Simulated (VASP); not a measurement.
# CdSe (P6_3mc) in VASP: further runs

CdSe is run at these levels: LDA; tasks: single point.

All numbers are computed with VASP 6.6.1; they aren't measurements. Logs are shortened: lines on timing, memory, paths and dates and some standing lists are left out, and cuts for length are marked.

## 1. The cell of the first run

Symmetry: P6_3mc, No. 186, hexagonal system. Conventional cell: a = 4.227 Å, b = 4.227 Å, c = 7.045 Å, α = 90.00°, β = 90.00°, γ = 120.00°. Within 3.4 Å of Cd (site symmetry 3m) lie 4 Se at 2.60 to 2.61 Å. Within 3.4 Å of Se (site symmetry 3m) lie 4 Cd at 2.60 to 2.61 Å.

## 2. Single point, LDA (strained cell)

The input, INCAR:

```
SYSTEM = CdSe
ALGO     = Normal         ! electronic algorithm
EDIFF    = 1E-6           ! SCF threshold, eV
ENCUT    = 500            ! plane-wave cutoff, eV
GGA      = CA             ! functional
GGA_COMPAT= .False.      
ISIF     = 2              ! what is computed and relaxed
ISMEAR   = 0              ! smearing method
LASPH    = .True.         ! aspherical terms in the spheres
LCHARG   = .False.        ! write CHGCAR
LREAL    = .False.        ! projectors in reciprocal space
LWAVE    = .False.        ! write WAVECAR
NBANDS   = 26             ! bands
NELM     = 120            ! most SCF steps
PREC     = Accurate       ! precision mode
SIGMA    = 0.02           ! smearing width, eV
```

The input, KPOINTS:

```
k-points
0
Gamma
  9 9 4
  0 0 0
```

The input, POSCAR:

```
CdSe
1.0
    4.2270817679      0.0000000000      0.0000000000
   -2.1135408839      3.6607601949      0.0000000000
    0.0000000000      0.0000000000      7.0452034395
Cd Se
2 2
Direct
    0.3333333333      0.6666666667      0.0024338926
    0.6666666667      0.3333333333      0.5024338926
    0.3333333333      0.6666666667      0.3735661074
    0.6666666667      0.3333333333      0.8735661074
```

Potentials or basis: VASP PAW LDA potentials, release 64 (Cd, Se).

Command:

```bash
$ cat potpaw_LDA.64/Cd/POTCAR potpaw_LDA.64/Se/POTCAR > POTCAR
$ mpirun -np 1 vasp_std > vasp.out
```

OUTCAR:

```text
SYSTEM = CdSe
   EDIFF = 1E-6
   ENCUT = 500
   GGA = CA
   ISIF = 2
   ISMEAR = 0
   LASPH = .True.
   LREAL = .False.
   NELM = 120
   PREC = Accurate

 ion  position               nearest neighbor table
   1  0.333  0.667  0.002-   4 2.60   4 2.60   4 2.60   3 2.61
   2  0.667  0.333  0.502-   3 2.60   3 2.60   3 2.60   4 2.61
   3  0.333  0.667  0.374-   2 2.60   2 2.60   2 2.60   1 2.61
   4  0.667  0.333  0.874-   1 2.60   1 2.60   1 2.60   2 2.61

  LATTYP: Found a hexagonal cell.
 ALAT       =     4.2270817679
 C/A-ratio  =     1.6666825546

  Lattice vectors:

 A1 = (   4.2270817679,   0.0000000000,   0.0000000000)
 A2 = (  -2.1135408839,   3.6607601949,   0.0000000000)
 A3 = (   0.0000000000,   0.0000000000,   7.0452034395)

Analysis of symmetry for initial positions (statically):
=====================================================================
 Subroutine PRICEL returns:
 Original cell was already a primitive cell.

 Routine SETGRP: Setting up the symmetry group for a
 hexagonal supercell.

 Subroutine GETGRP returns: Found 12 space group operations
 (whereof  6 operations were pure point group operations)
 out of a pool of 24 trial point group operations.

The static configuration has the point symmetry C_3v.
 The point group associated with its full space group is C_6v.

Analysis of symmetry for dynamics (positions and initial velocities):
=====================================================================
 Subroutine PRICEL returns:
 Original cell was already a primitive cell.

 Routine SETGRP: Setting up the symmetry group for a
 hexagonal supercell.

 Subroutine GETGRP returns: Found 12 space group operations
 (whereof  6 operations were pure point group operations)
 out of a pool of 24 trial point group operations.

The dynamic configuration has the point symmetry C_3v.
 The point group associated with its full space group is C_6v.

 Subroutine INISYM returns: Found 12 space group operations
 (whereof  6 operations are pure point group operations),
 and found     1 'primitive' translations

----------------------------------------------------------------------------------------

                                     Primitive cell

  volume of cell :     109.0198

  direct lattice vectors                    reciprocal lattice vectors
     4.227081768  0.000000000  0.000000000     0.236569826  0.136583653  0.000000000
    -2.113540884  3.660760195  0.000000000     0.000000000  0.273167306  0.000000000
     0.000000000  0.000000000  7.045203439     0.000000000  0.000000000  0.141940543

  length of vectors
     4.227081768  4.227081768  7.045203439     0.273167306  0.273167306  0.141940543

  position of ions in fractional coordinates (direct lattice)
     0.333333333  0.666666667  0.002433893
     0.666666667  0.333333333  0.502433893
     0.333333333  0.666666667  0.373566107
     0.666666667  0.333333333  0.873566107

  ion indices of the primitive-cell ions
   primitive index   ion index
                 1           1
                 2           2
                 3           3
                 4           4

----------------------------------------------------------------------------------------

 KPOINTS: k-points

Automatic generation of k-mesh.
 Grid dimensions read from file:
 generate k-points for:    9    9    4

 Generating k-lattice:

  Cartesian coordinates                     Fractional coordinates (reciprocal lattice)
     0.026285536  0.015175961  0.000000000     0.111111111  0.000000000  0.000000000
     0.000000000  0.030351923  0.000000000     0.000000000  0.111111111  0.000000000
     0.000000000  0.000000000  0.035485136     0.000000000  0.000000000  0.250000000

  Length of vectors
     0.030351923  0.030351923  0.035485136

  Shift w.r.t. Gamma in fractional coordinates (k-lattice)
     0.000000000  0.000000000  0.000000000

 Subroutine IBZKPT returns following result:
 ===========================================

 Found     36 irreducible k-points:

 Following reciprocal coordinates:
            Coordinates               Weight
  0.000000  0.000000  0.000000      1.000000
  0.111111  0.000000  0.000000      6.000000
  0.222222 -0.000000  0.000000      6.000000
  0.333333  0.000000  0.000000      6.000000
  0.444444 -0.000000  0.000000      6.000000
  0.111111  0.111111  0.000000      6.000000
[... 16 lines left out ...]
  0.333333  0.222222  0.250000     24.000000
  0.333333  0.333333  0.250000      4.000000
 [... further k-points ...]
   k-points           NKPTS =     36   k-points in BZ     NKDIM =     36   number of bands    NBANDS=     26
   number of dos      NEDOS =    301   number of ions     NIONS =      4
   total plane-waves  NPLWV =  55296
   dimension x,y,z NGX =    32 NGY =   32 NGZ =   54
   dimension x,y,z NGXF=    64 NGYF=   64 NGZF=  108
   ions per type =               2   2
   NGX,Y,Z   is equivalent  to a cutoff of  12.59, 12.59, 12.74 a.u.
   NGXF,Y,Z  is equivalent  to a cutoff of  25.17, 25.17, 25.48 a.u.
 SYSTEM =  CdSe
   PREC   = accura    normal or accurate (medium, high low for compatibility)
   ISTART =      0    job   : 0-new  1-cont  2-samecut
   ICHARG =      2    charge: 1-file 2-atom 10-const
   ISPIN  =      1    spin polarized calculation?
   LNONCOLLINEAR =      F non collinear calculations
   LSORBIT =      F    spin-orbit coupling
   LASPH  =      T    aspherical Exc in radial PAW
   ENCUT  =  500.0 eV  36.75 Ry    6.06 a.u.   7.71  7.71 12.85*2*pi/ulx,y,z
   NELM   =    120;   NELMIN=  2; NELMDL= -5     # of ELM steps
   EDIFF  = 0.1E-05   stopping-criterion for ELM
   LREAL  =      F    real-space projection
   EDIFFG = 0.1E-04   stopping-criterion for IOM
   NSW    =      0    number of steps for IOM
   IBRION =     -1    ionic relax: 0-MD 1-quasi-New 2-CG
   NFREE  =      0    steps in history (QN), initial steepest desc. (CG)
   ISIF   =      2    stress and relaxation
   ISYM   =      2    0-nonsym 1-usesym 2-fastsym
   POTIM  = 0.5000    time-step for ionic-motion
   TEBEG  =    0.0;   TEEND  =   0.0 temperature during run
   PSTRESS=    0.0 pullay stress
   NELECT =      36.0000    total number of electrons
   NUPDOWN=      -1.0000    fix difference up-down
   EMIN   =  10.00;   EMAX   =-10.00  energy-range for DOS
   EFERMI =   0.00;   METHOD = LEGACY
   ISMEAR =     0;   SIGMA  =   0.02  broadening in eV -4-tet -1-fermi 0-gaus
   EFERMI_NEDOS =   21; number of points for ismear=-14 and -15
   IALGO  =     38    algorithm
   IMIX   =      4    mixing-type and parameters
     AMIX     =   0.40;   BMIX     =  1.00
     AMIX_MAG =   1.60;   BMIX_MAG =  1.00
  volume/ion in A,a.u.               =      27.25       183.93
  Fermi-wavevector in a.u.,A,eV,Ry     =   1.131550  2.138320 17.420981  1.280406
  Thomas-Fermi vector in A             =   2.268249
   LORBIT       =      0    0 simple, 1 ext, 2 COOP (PROOUT), +10 PAW based schemes
   GGA     = CA    functional components
   LHFCALC =     F    Hartree Fock is set to
   AEXX    =    0.0000 exact exchange contribution
   IVDW    =     0    specifies the selected vdW correction
   LEPSILON=     F    determine dielectric tensor
   LRPA    =     F    only Hartree local field effects (RPA)
 non-spin polarized calculation
 Gauss-broadening in eV      SIGMA  =   0.02
  energy-cutoff  :      500.00
  volume of cell :      109.02
 maximum number of plane-waves:      2804
 NGX is ok and might be reduce to    32

 number of electron      36.0000004 magnetization

 Free energy of the ion-electron system (eV)
  ---------------------------------------------------
  ext. energy  EPLUGINS =         0.00000000
  ---------------------------------------------------
  free energy    TOTEN  =       -13.51532171 eV

  energy without entropy =      -13.51532171  energy(sigma->0) =      -13.51532171

 E-fermi :   1.2207     XC(G=0):  -9.4266

 val. band max:        1.1114188028   @ k =   0.0000   0.0000   0.0000
 cond. band min:       1.5527602973   @ k =   0.0000   0.0000   0.0000
 fundamental gap:      0.4413414945
 Fermi energy:         1.2206872882

 k-point     1 :       0.0000    0.0000    0.0000
  band No.  band energies     occupation
      1     -11.7562      2.00000
      2     -11.3546      2.00000
      3      -6.9920      2.00000
      4      -6.9711      2.00000
      5      -6.9711      2.00000
      6      -6.8961      2.00000
[... 18 lines left out ...]
     25       8.0752      0.00000
     26       8.5481      0.00000

 k-point     2 :       0.1111    0.0000    0.0000
  band No.  band energies     occupation
      1     -11.7136      2.00000
      2     -11.3341      2.00000
      3      -6.9766      2.00000
      4      -6.9562      2.00000
      5      -6.9443      2.00000
      6      -6.8783      2.00000
[... 18 lines left out ...]
     25       8.3371      0.00000
     26       8.3767      0.00000

 k-point     3 :       0.2222   -0.0000    0.0000
  band No.  band energies     occupation
      1     -11.6017      2.00000
      2     -11.2849      2.00000
      3      -6.9411      2.00000
      4      -6.9227      2.00000
      5      -6.8651      2.00000
      6      -6.8219      2.00000
[... 18 lines left out ...]
     25       8.2226      0.00000
     26       8.9109      0.00000

 k-point     4 :       0.3333    0.0000    0.0000
  band No.  band energies     occupation
      1     -11.4638      2.00000
      2     -11.2370      2.00000
      3      -6.9085      2.00000
      4      -6.8936      2.00000
      5      -6.7883      2.00000
      6      -6.7629      2.00000
[... 18 lines left out ...]
     25       8.6954      0.00000
     26       9.3216      0.00000
[... 496 lines left out ...]
      1     -11.3692      2.00000
      2     -11.2450      2.00000
      3      -6.8864      2.00000
      4      -6.8614      2.00000
      5      -6.7844      2.00000
      6      -6.7687      2.00000
[... 18 lines left out ...]
     25       8.4950      0.00000
     26       9.4222      0.00000

 k-point    23 :       0.3333    0.2222    0.2500
  band No.  band energies     occupation
      1     -11.2915      2.00000
      2     -11.2293      2.00000
      3      -6.8860      2.00000
      4      -6.8325      2.00000
      5      -6.7745      2.00000
      6      -6.7449      2.00000
[... 18 lines left out ...]
     25       9.1307      0.00000
     26       9.5856      0.00000

 k-point    24 :       0.3333    0.3333    0.2500
  band No.  band energies     occupation
      1     -11.2446      2.00000
      2     -11.2446      2.00000
      3      -6.8910      2.00000
      4      -6.7921      2.00000
      5      -6.7921      2.00000
      6      -6.7394      2.00000
[... 18 lines left out ...]
     25       9.7168      0.00000
     26       9.7352      0.00000

 [... further k-points ...]
[... 5 lines left out ...]
  --------------------------------------------------------------------------------------
  -------------------------------------------------------------------------------------
  Total        0.3269717      0.3269717     -0.3375243      0.0000000      0.0000000      0.0000000
  in kB        4.8052427      4.8052427     -4.9603249      0.0000000      0.0000000      0.0000000
  external PRESSURE =       1.5500535 kB  Pullay stress =       0.0000000 kB

 VOLUME and BASIS-vectors are now :
 -----------------------------------------------------------------------------
  energy-cutoff  :      500.00
  volume of cell :      109.02
      direct lattice vectors                 reciprocal lattice vectors
     4.227081768  0.000000000  0.000000000     0.236569826  0.136583653  0.000000000
    -2.113540884  3.660760195  0.000000000     0.000000000  0.273167306  0.000000000
     0.000000000  0.000000000  7.045203439     0.000000000  0.000000000  0.141940543

 POSITION                                       TOTAL-FORCE (eV/Angst)
 -----------------------------------------------------------------------------------
     -0.00000      2.44051      0.01715        -0.000000     -0.000000      0.004358
      2.11354      1.22025      3.53975         0.000000      0.000000      0.004358
     -0.00000      2.44051      2.63185        -0.000000      0.000000     -0.004358
      2.11354      1.22025      6.15445         0.000000     -0.000000     -0.004358
 -----------------------------------------------------------------------------------
    total drift:                               -0.000000      0.000000     -0.001686

  FREE ENERGIE OF THE ION-ELECTRON SYSTEM (eV)
  ---------------------------------------------------
  free  energy   TOTEN  =       -13.5153217069 eV

  energy  without entropy=      -13.5153217069  energy(sigma->0) =      -13.51532171
```

It took 2 min on 1 thread of Intel Xeon 8259CL, shared host; peak memory 0.2 GiB.

Results:

```yaml
Free_energy: -13.5153 eV
Pressure: 0.2 GPa
Largest_force: 0.004 eV/Å
Band_gap_on_the_k_mesh: 0.44 eV
```

Forces on the atoms (eV/Å):
```
Cd   0.000  0.000  0.004
Cd   0.000  0.000  0.004
Se   0.000  0.000 -0.004
Se   0.000  0.000 -0.004
```

Stress tensor (GPa, compression positive):
```
 0.48  0.00  0.00
 0.00  0.48  0.00
 0.00  0.00 -0.50
```

Caveat: the cell differs from its parent crystal (strained cell); semilocal functionals underestimate gaps, and a narrow one can read as zero.

## 3. Single point, LDA

The input, INCAR:

```
PREC = Accurate ; ENCUT = 500
EDIFF = 1E-6 ; ISMEAR = 0
SIGMA = 0.01 ; LREAL = False
LASPH = True ; NELM = 120
ALGO = Normal ; ISIF = 2
LWAVE = False ; LCHARG = False
GGA = CA ; NBANDS = 26
GGA_COMPAT = False
```

The input, KPOINTS:

```
Automatic mesh
0
Gamma
  9 9 4
```

POSCAR is that of step 2.

Potentials or basis: VASP PAW LDA potentials, release 64 (Cd, Se).

Command:

```bash
$ cat potpaw_LDA.64/Cd/POTCAR potpaw_LDA.64/Se/POTCAR > POTCAR
$ mpirun -np 1 vasp_std > vasp.out
```

Run time: 2.1 min. Hardware: 1 thread of Intel Xeon 8259CL, shared host; peak memory 0.2 GiB.

It converged, with:

| Item | Value |
| --- | --- |
| Free energy | -13.5153 eV |
| Pressure | 0.2 GPa |
| Largest force | 0.004 eV/Å |
| Band gap on the k mesh | 0.44 eV |

Forces on the atoms (eV/Å):
```
Cd   0.000  0.000  0.004
Cd   0.000  0.000  0.004
Se   0.000  0.000 -0.004
Se   0.000  0.000 -0.004
```

Stress tensor (GPa, compression positive):
```
 0.48  0.00  0.00
 0.00  0.48  0.00
 0.00  0.00 -0.50
```

Levels at points of the mesh, in eV from the valence-band top:
```
           k point  band 16  band 17  band 18  band 19  band 20  band 21
(0.00, 0.00, 0.00)    -0.15     0.00     0.00     0.44     2.16     5.78
(0.00, 0.00, 0.50)    -0.42    -0.42    -0.42     2.26     2.26     5.65
```

Caveat: semilocal functionals underestimate gaps, and a narrow one can read as zero.

(Continued in part 2 of 2.)
